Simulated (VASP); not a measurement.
# InGa3P4 (Pmm2) in VASP: further runs

InGa3P4 is run at these levels: r2SCAN; tasks: single point.

All numbers are computed with VASP 6.6.1; they aren't measurements. Logs are shortened: lines on timing, memory, paths and dates and some standing lists are left out, and cuts for length are marked.

### 1 The cell of the first run

The structure is orthorhombic, space group Pmm2 (No. 25). The conventional cell has a = 3.927 Å, b = 7.874 Å, c = 5.570 Å, α = 90.00°, β = 90.00°, γ = 90.00°. Within 3.1 Å of Ga (site symmetry m) lie 4 P at 2.37 to 2.39 Å. Within 3.1 Å of Ga (site symmetry mm2) lie 4 P at 2.35 to 2.39 Å. P (site symmetry m) has 3 Ga at 2.35 to 2.38 Å and 1 In at 2.53 Å within 3.1 Å. Within 3.2 Å of P (site symmetry mm2) lie 4 Ga at 2.39 Å. P (site symmetry mm2) has 2 Ga at 2.37 Å and 2 In at 2.51 Å within 3.1 Å. Within 3.3 Å of In (site symmetry mm2) lie 4 P at 2.51 to 2.53 Å.

### 2 Single point, r2SCAN

POSCAR reads:

```
InGa3P4
1.0
    3.9271043277      0.0000000000      0.0000000000
    0.0000000000      7.8740410572      0.0000000000
    0.0000000000      0.0000000000      5.5704000966
Ga P In
3 4 1
Direct
    0.0000000000      0.7585191801     -0.0002179709
    0.5000000000      0.0000000000      0.4981748649
    0.0000000000      0.2414808199     -0.0002179709
    0.5000000000      0.7636839488      0.2396758093
    0.0000000000      0.0000000000      0.7412564338
    0.5000000000      0.2363160512      0.2396758093
    0.0000000000      0.5000000000      0.7817378620
    0.5000000000      0.5000000000      0.4999151624
```

INCAR.step1 reads:

```
SYSTEM = InGa3P4
  PREC = Accurate
  ENCUT = 520
  ISMEAR = 0
  SIGMA = 0.01
  LREAL = .False.
  LASPH = .True.
  NELM = 80
  NBANDS = 46
  GGA = PE
  ALGO = Normal
  EDIFF = 1E-4
  LWAVE = .True.
  LCHARG = .False.
```

INCAR.step2 reads:

```
SYSTEM = InGa3P4
  PREC = Accurate
  ENCUT = 520
  EDIFF = 1E-7
  ISMEAR = 0
  SIGMA = 0.01
  LREAL = .False.
  LASPH = .True.
  NELM = 80
  ALGO = Normal
  ISIF = 2
  LWAVE = .False.
  LCHARG = .False.
  METAGGA = R2SCAN
  LMIXTAU = .True.
  NBANDS = 46
  ISTART = 1
```

KPOINTS reads:

```
regular mesh
0
Gamma
  6 4 6
  0 0 0
```

Potentials or basis: VASP PAW PBE potentials, release 64 (Ga_d, P, In_d).

Run with:

```
> cat potpaw_PBE.64/Ga_d/POTCAR potpaw_PBE.64/P/POTCAR potpaw_PBE.64/In_d/POTCAR > POTCAR
> cp INCAR.step1 INCAR
> mpirun -np 1 vasp_std > vasp.out
> cp INCAR.step2 INCAR
> mpirun -np 1 vasp_std > vasp.out
```

OUTCAR:

```text
SYSTEM = InGa3P4
   PREC = Accurate
   ENCUT = 520
   EDIFF = 1E-7
   ISMEAR = 0
   LREAL = .False.
   LASPH = .True.
   NELM = 80
   ISIF = 2
   METAGGA = R2SCAN
   ISTART = 1

 ion  position               nearest neighbor table
   1  0.000  0.759  1.000-   7 2.37   4 2.38   4 2.38   5 2.39
   2  0.500  0.000  0.498-   4 2.35   6 2.35   5 2.39   5 2.39
   3  0.000  0.241  1.000-   7 2.37   6 2.38   6 2.38   5 2.39
   4  0.500  0.764  0.240-   2 2.35   1 2.38   1 2.38   8 2.53
   5  0.000  0.000  0.741-   2 2.39   2 2.39   3 2.39   1 2.39
   6  0.500  0.236  0.240-   2 2.35   3 2.38   3 2.38   8 2.53
   7  0.000  0.500  0.782-   1 2.37   3 2.37   8 2.51   8 2.51
   8  0.500  0.500  0.500-   7 2.51   7 2.51   4 2.53   6 2.53

  LATTYP: Found a simple orthorhombic cell.
 ALAT       =     3.9271043277
 B/A-ratio  =     1.4184497359
 C/A-ratio  =     2.0050501337

  Lattice vectors:

 A1 = (  -3.9271043277,   0.0000000000,   0.0000000000)
 A2 = (   0.0000000000,   0.0000000000,   5.5704000966)
 A3 = (   0.0000000000,   7.8740410572,   0.0000000000)

Analysis of symmetry for initial positions (statically):
=====================================================================
 Subroutine PRICEL returns:
 Original cell was already a primitive cell.

 Routine SETGRP: Setting up the symmetry group for a
 simple orthorhombic supercell.

 Subroutine GETGRP returns: Found  4 space group operations
 (whereof  4 operations were pure point group operations)
 out of a pool of  8 trial point group operations.

The static configuration has the point symmetry C_2v.

Analysis of symmetry for dynamics (positions and initial velocities):
=====================================================================
 Subroutine PRICEL returns:
 Original cell was already a primitive cell.

 Routine SETGRP: Setting up the symmetry group for a
 simple orthorhombic supercell.

 Subroutine GETGRP returns: Found  4 space group operations
 (whereof  4 operations were pure point group operations)
 out of a pool of  8 trial point group operations.

The dynamic configuration has the point symmetry C_2v.

 Subroutine INISYM returns: Found  4 space group operations
 (whereof  4 operations are pure point group operations),
 and found     1 'primitive' translations

----------------------------------------------------------------------------------------

[... 109 lines left out ...]
   NFREE  =      0    steps in history (QN), initial steepest desc. (CG)
   ISIF   =      2    stress and relaxation
   ISYM   =      2    0-nonsym 1-usesym 2-fastsym
   POTIM  = 0.5000    time-step for ionic-motion
   TEBEG  =    0.0;   TEEND  =   0.0 temperature during run
   PSTRESS=    0.0 pullay stress
   NELECT =      72.0000    total number of electrons
   NUPDOWN=      -1.0000    fix difference up-down
   EMIN   =  10.00;   EMAX   =-10.00  energy-range for DOS
   EFERMI =   0.00;   METHOD = LEGACY
   ISMEAR =     0;   SIGMA  =   0.01  broadening in eV -4-tet -1-fermi 0-gaus
   EFERMI_NEDOS =   21; number of points for ismear=-14 and -15
   IALGO  =     38    algorithm
   IMIX   =      4    mixing-type and parameters
     AMIX     =   0.40;   BMIX     =  1.00
     AMIX_MAG =   1.60;   BMIX_MAG =  1.00
  volume/ion in A,a.u.               =      21.53       145.30
  Fermi-wavevector in a.u.,A,eV,Ry     =   1.224053  2.313124 20.385682  1.498305
  Thomas-Fermi vector in A             =   2.359141
   LORBIT       =      0    0 simple, 1 ext, 2 COOP (PROOUT), +10 PAW based schemes
   METAGGA = R2SCAN    functional components
   LHFCALC =     F    Hartree Fock is set to
   AEXX    =    0.0000 exact exchange contribution
   IVDW    =     0    specifies the selected vdW correction
   LEPSILON=     F    determine dielectric tensor
   LRPA    =     F    only Hartree local field effects (RPA)
 non-spin polarized calculation
 Gauss-broadening in eV      SIGMA  =   0.01
  energy-cutoff  :      520.00
  volume of cell :      172.25
 maximum number of plane-waves:      4688
 NGX is ok and might be reduce to    30
   NGX = 15   NGY = 29   NGZ = 21

 number of electron      71.9999992 magnetization

 Free energy of the ion-electron system (eV)
  ---------------------------------------------------
  ext. energy  EPLUGINS =         0.00000000
  ---------------------------------------------------
  free energy    TOTEN  =       -96.53927987 eV

  energy without entropy =      -96.53927987  energy(sigma->0) =      -96.53927987

 E-fermi :   4.7237     XC(G=0): -10.3502

 val. band max:        4.6710134964   @ k =   0.0000   0.0000   0.0000
 cond. band min:       6.3584281059   @ k =   0.5000   0.0000   0.5000
 fundamental gap:      1.6874146095
 Fermi energy:         4.7236581974

 k-point     1 :       0.0000    0.0000    0.0000
  band No.  band energies     occupation
      1     -10.5065      2.00000
      2     -10.4690      2.00000
      3     -10.4615      2.00000
      4     -10.3968      2.00000
      5     -10.3958      2.00000
      6     -10.3833      2.00000
[... 1165 lines left out ...]
     45      11.2027      0.00000
     46      11.2578      0.00000

 [... further k-points ...]

------------------------ aborting loop because EDIFF is reached ----------------------------------------

  FORCE on cell =-STRESS in cart. coord.  units (eV):
  Direction    XX          YY          ZZ          XY          YZ          ZX
  --------------------------------------------------------------------------------------
  -------------------------------------------------------------------------------------
  Total       -0.0589585     -0.0896599     -0.0867727      0.0000000      0.0000000      0.0000000
  in kB       -0.5484041     -0.8339733     -0.8071182      0.0000000      0.0000000      0.0000000
  external PRESSURE =      -0.7298319 kB  Pullay stress =       0.0000000 kB

 VOLUME and BASIS-vectors are now :
 -----------------------------------------------------------------------------
  energy-cutoff  :      520.00
  volume of cell :      172.25
      direct lattice vectors                 reciprocal lattice vectors
     3.927104328  0.000000000  0.000000000     0.254640548  0.000000000  0.000000000
     0.000000000  7.874041057  0.000000000     0.000000000  0.126999592  0.000000000
     0.000000000  0.000000000  5.570400097     0.000000000  0.000000000  0.179520319

 POSITION                                       TOTAL-FORCE (eV/Angst)
 -----------------------------------------------------------------------------------
      0.00000      5.97261      5.56919        -0.000000     -0.008032      0.000155
      1.96355      0.00000      2.77503         0.000000      0.000000      0.008458
      0.00000      1.90143      5.56919        -0.000000      0.008032      0.000155
      1.96355      6.01328      1.33509         0.000000     -0.005303      0.002501
      0.00000      0.00000      4.12909         0.000000      0.000000     -0.001586
      1.96355      1.86076      1.33509         0.000000      0.005303      0.002501
      0.00000      3.93702      4.35459         0.000000      0.000000     -0.014048
      1.96355      3.93702      2.78473         0.000000      0.000000      0.001863
 -----------------------------------------------------------------------------------
    total drift:                                0.000000      0.000000      0.016714

  FREE ENERGIE OF THE ION-ELECTRON SYSTEM (eV)
  ---------------------------------------------------
  free  energy   TOTEN  =       -96.5392798667 eV

  energy  without entropy=      -96.5392798667  energy(sigma->0) =      -96.53927987
```

OUTCAR.step1:

```text
SYSTEM = InGa3P4
   PREC = Accurate
   ENCUT = 520
   ISMEAR = 0
   LREAL = .False.
   LASPH = .True.
   NELM = 80
[... 1422 lines left out ...]
      1.96355      1.86076      1.33509         0.000000      0.026721      0.003241
      0.00000      3.93702      4.35459        -0.000000      0.000000     -0.007853
      1.96355      3.93702      2.78473        -0.000000      0.000000     -0.015870
 -----------------------------------------------------------------------------------
    total drift:                                0.000000      0.000000      0.000712

  FREE ENERGIE OF THE ION-ELECTRON SYSTEM (eV)
  ---------------------------------------------------
  free  energy   TOTEN  =       -35.6175175337 eV

  energy  without entropy=      -35.6175175337  energy(sigma->0) =      -35.61751753
```

It took 23 min on 1 thread of Intel Xeon Platinum 8488C (Sapphire Rapids), shared host; peak memory 0.51 GiB.

Results:

```yaml
Free_energy: -96.5393 eV
Pressure: -0.1 GPa
Largest_force: 0.014 eV/Å
Band_gap_on_the_k_mesh: 1.69 eV (least direct gap 1.74 eV)
```

Forces in eV/Å, atoms in the order of the input:
```
Ga   0.000 -0.008  0.000
Ga   0.000  0.000  0.008
Ga   0.000  0.008  0.000
P    0.000 -0.005  0.003
P    0.000  0.000 -0.002
P    0.000  0.005  0.003
P    0.000  0.000 -0.014
In   0.000  0.000  0.002
```

Caveat: the PAW data sets were made with another functional, which shifts forces and pressure a little; spin-orbit coupling is left out, which moves the levels of the heavy elements.

### 3 Single point, r2SCAN

POSCAR is that of step 2.

INCAR.step1 reads:

```
PREC = Accurate
ENCUT = 520
ISMEAR = -1
SIGMA = 0.02
LREAL = False
LASPH = True
NELM = 60
NBANDS = 46
GGA = PE
ALGO = Normal
EDIFF = 1E-4
LWAVE = True
LCHARG = False
```

INCAR.step2 reads:

```
PREC = Accurate
ENCUT = 520
EDIFF = 1E-6
ISMEAR = -1
SIGMA = 0.02
LREAL = False
LASPH = True
NELM = 60
ALGO = Normal
ISIF = 2
LWAVE = False
LCHARG = True
METAGGA = R2SCAN
LMIXTAU = True
LELF = True
LVHAR = True
NBANDS = 46
ISTART = 1
```

KPOINTS reads:

```
regular mesh
0
Gamma
  6 4 4
```

Potentials or basis: VASP PAW PBE potentials, release 64 (Ga_d, P, In_d).

Run with:

```
> cat potpaw_PBE.64/Ga_d/POTCAR potpaw_PBE.64/P/POTCAR potpaw_PBE.64/In_d/POTCAR > POTCAR
> cp INCAR.step1 INCAR
> mpirun -np 1 vasp_std > vasp.out
> cp INCAR.step2 INCAR
> mpirun -np 1 vasp_std > vasp.out
```

Run time: 7.8 min. Hardware: 1 thread of Intel Xeon 6975P-C (Granite Rapids), shared host; peak memory 0.44 GiB.

It converged, with:

```
Free energy            : -96.5387 eV
Pressure               : -0.1 GPa
Largest force          : 0.013 eV/Å
Band gap on the k mesh : 1.69 eV (least direct gap 1.74 eV)
```

Forces on the atoms (eV/Å):
```
Ga   0.000 -0.008  0.000
Ga   0.000  0.000  0.009
Ga   0.000  0.008  0.000
P    0.000 -0.005  0.002
P    0.000  0.000 -0.002
P    0.000  0.005  0.002
P    0.000  0.000 -0.013
In   0.000  0.000  0.002
```

Levels at points of the mesh, in eV from the valence-band top:
```
           k point  band 34  band 35  band 36  band 37  band 38  band 39
(0.00, 0.00, 0.00)    -0.12    -0.06     0.00     1.74     1.83     2.15
(0.50, 0.00, 0.00)    -2.61    -1.47    -1.06     1.84     1.89     2.07
(0.00, 0.50, 0.00)    -1.29    -0.51    -0.10     2.14     2.55     2.93
(0.50, 0.50, 0.00)    -2.64    -2.48    -2.22     2.69     3.12     3.18
(0.00, 0.00, 0.50)    -1.19    -1.15    -0.76     1.76     1.82     2.43
(0.50, 0.00, 0.50)    -1.19    -1.19    -0.97     1.69     2.03     4.65
(0.00, 0.50, 0.50)    -1.57    -1.48    -0.86     2.67     2.70     2.85
(0.50, 0.50, 0.50)    -1.99    -1.93    -1.93     3.50     3.52     3.60
```

Caveat: the PAW data sets were made with another functional, which shifts forces and pressure a little; spin-orbit coupling is left out, which moves the levels of the heavy elements.
